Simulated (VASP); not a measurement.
Set up this calculation in VASP 6.6.1, as the native input.

| Quantity | Value |
| --- | --- |
| Task | single point |
| Functional | LDA |
| Potentials or basis | VASP PAW LDA potentials, release 64 (Zn) |
| Cutoff | 520 eV |
| k mesh | 22 × 22 × 22 |
| Occupations | gaussian, width 0.15 eV |
| Spin | no spin polarisation |
| Dipole correction | no |
| Further INCAR settings | ALGO = Fast; EDIFF = 1e-07; NBANDS = 12 |

The structure of Zn lies in POSCAR:

```
Zn
1.0
   -1.9394373044      1.5576697809      1.5576697809
    1.5576697809     -1.9394373044      1.5576697809
    1.5576697809      1.5576697809     -1.9394373044
Zn
1
Direct
    0.0000000000      0.0000000000      0.0000000000
```

The input as run:

INCAR

```
PREC = Accurate ; ENCUT = 520
EDIFF = 1E-7 ; ISMEAR = 0
SIGMA = 0.15 ; LREAL = False
LASPH = True ; NELM = 100
ALGO = Fast ; ISIF = 2
LWAVE = False ; LCHARG = False
GGA = CA ; NBANDS = 12
```

KPOINTS

```
Automatic mesh
0
Gamma
  22 22 22
```

Potentials or basis: VASP PAW LDA potentials, release 64 (Zn).

Run with:

```bash
$ cat potpaw_LDA.64/Zn/POTCAR > POTCAR
$ mpirun -np 1 vasp_std > vasp.out
```

It gave:

* Pressure: 29.0 GPa
* Band gap on the k mesh: zero (bands 6 and 7 overlap by 6.73 eV)

Caveat: the cell stands under pressure.

It took 2.9 min on 1 thread of AMD EPYC 9R45 96-Core Processor (Zen 5), with other jobs on the host, peak memory 0.24 GiB.
